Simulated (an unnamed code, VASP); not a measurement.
Be12BrF23 in VASP and in the unnamed code

```
Be Br F
1.0
     8.52975    0.00000    0.00000
     0.00000    8.52975    0.00000
     0.00000    0.00000    8.52975
Be Br F
12 1 23
Direct
  0.24401 0.49840 0.97372
  0.75866 0.00996 0.47869
  0.96715 0.27774 0.51882
  0.49776 0.74267 0.02060
  0.27774 0.96715 0.51882
  0.74267 0.49776 0.02060
  0.49840 0.24401 0.97372
  0.00996 0.75866 0.47869
  0.48102 0.01249 0.24894
  0.96602 0.54293 0.75052
  0.01249 0.48102 0.24894
  0.54293 0.96602 0.75052
  0.13338 0.13338 0.65964
  0.62723 0.62723 0.08143
  0.18190 0.82119 0.47062
  0.64773 0.35047 0.96707
  0.34754 0.34754 0.96092
  0.89287 0.89287 0.44229
  0.82119 0.18190 0.47062
  0.35047 0.64773 0.96707
  0.49671 0.15361 0.13396
  0.98036 0.69330 0.64746
  0.50510 0.12528 0.83355
  0.98979 0.63308 0.34761
  0.04494 0.34427 0.36820
  0.56502 0.83641 0.87767
  0.44870 0.85848 0.15424
  0.91646 0.40735 0.63621
  0.12528 0.50510 0.83355
  0.63308 0.98979 0.34761
  0.15361 0.49671 0.13396
  0.69330 0.98036 0.64746
  0.85848 0.44870 0.15424
  0.40735 0.91646 0.63621
  0.34427 0.04494 0.36820
  0.83641 0.56502 0.87767
```

Alike in both runs: task electric field gradients; functional r2SCAN; k mesh 2 × 2 × 2; occupations fermi-dirac, width 0.01 eV; no spin polarisation.

```csv
,VASP,unnamed code
version,VASP 6.6.1,unnamed code
potentials or method,"VASP PAW PBE potentials, release 64 (Be, Br, F)","plane-wave PAW, scalar-relativistic"
plane-wave cutoff (eV),520,500
valence electrons in the cell,192,192
```

```tsv
	VASP	unnamed code	unnamed code less VASP
gap on the k mesh at the Fermi level (eV)	6.42	6.41	-0.004
pressure (GPa)	-1.8	-1.9	-0.13
traceless stress, the component that is largest in VASP (GPa)	-0.68	-0.70	-0.026
rms of the force components (eV/Å)	0.069	0.074	+0.0042
size of Vzz on the site where it differs most (V/Å²)	171.7	182.2	+10.51
```

VASP's potentials were made for PBE, not for r2SCAN. Atom by atom the forces differ by 0.009 eV/Å (rms over components). The functional is the same, so the differences come from potentials, cutoffs and numerics.

Cost of the runs:

- unnamed code: 125 s of wall time on 1 thread of an Arm Neoverse V1, started by `dft run input.yaml --threads 1 --pin off --max-ram 3072MiB --backend cpu --events-out ev --progress --plain --runs-dir out`.

Each run was timed once on a host shared with other jobs, which can slow it. A time includes anything else that the run computed. The unnamed code was a development build.
